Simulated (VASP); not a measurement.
Write the native input for VASP 6.6.1 that does the following.

| Item | Value |
| --- | --- |
| Task | electric field gradients |
| Functional | PBEsol |
| Potentials or basis | VASP PAW PBE potentials, release 64 (Ba_sv, Ti_sv, O) |
| Cutoff | 520 eV |
| k mesh | 7 × 7 × 7 |
| Occupations | fermi-dirac, width 0.03 eV |
| Spin | no spin polarisation |
| Dipole correction | no |
| Further INCAR settings | ALGO = Normal; EDIFF = 1e-08; NBANDS = 28 |

The structure of BaTiO3 lies in POSCAR:

```
BaTiO3
1.0
    3.9998000000      0.0199990000      0.0199990000
    0.0199990000      3.9998000000      0.0199990000
    0.0200900000      0.0200900000      4.0180000000
Ba Ti O
1 1 3
Direct
    0.0000000000      0.0000000000      0.0000000000
    0.5000000000      0.5000000000      0.5000000000
    0.5000000000      0.5000000000      0.0000000000
    0.5000000000      0.0000000000      0.5000000000
    0.0000000000      0.5000000000      0.5000000000
```

This cell differs from its parent crystal: equal xy, yz and zx shear strains of +1 %.

One way to write it, as run:

INCAR

```
PREC = Accurate ; ENCUT = 520
EDIFF = 1E-8 ; ISMEAR = -1
SIGMA = 0.03 ; LREAL = False
LASPH = True ; NELM = 80
ALGO = Normal ; ISIF = 2
LWAVE = False ; LCHARG = False
GGA = PS ; LEFG = True
NBANDS = 28
```

KPOINTS

```
regular mesh
0
Gamma
  7 7 7
```

Potentials or basis: VASP PAW PBE potentials, release 64 (Ba_sv, Ti_sv, O).

Run with:

```console
$ cat potpaw_PBE.64/Ba_sv/POTCAR potpaw_PBE.64/Ti_sv/POTCAR potpaw_PBE.64/O/POTCAR > POTCAR
$ mpirun -np 1 vasp_std > vasp.out
```

It gave:

```yaml
Pressure: -2.8 GPa
Band_gap_on_the_k_mesh: 1.73 eV (least direct gap 1.79 eV)
Largest_electric_field_gradient_by_atom: Ba +13.4; Ti +4.7; O +24.6, +22.4 (each value once) V/Å²
```

Caveat: the cell differs from its parent crystal (equal xy, yz and zx shear strains of +1 %); without QUAD_EFG the Cq values of the log hold for a quadrupole moment of 1 mb, not for the nuclei; the PAW data sets were made with another functional, which shifts forces and pressure a little; spin-orbit coupling is left out, which moves the levels of the heavy elements.

Wall time 2 min on 1 thread of Intel(R) Xeon(R) Platinum 8488C (Sapphire Rapids) (shared host), peak memory 0.3 GiB.
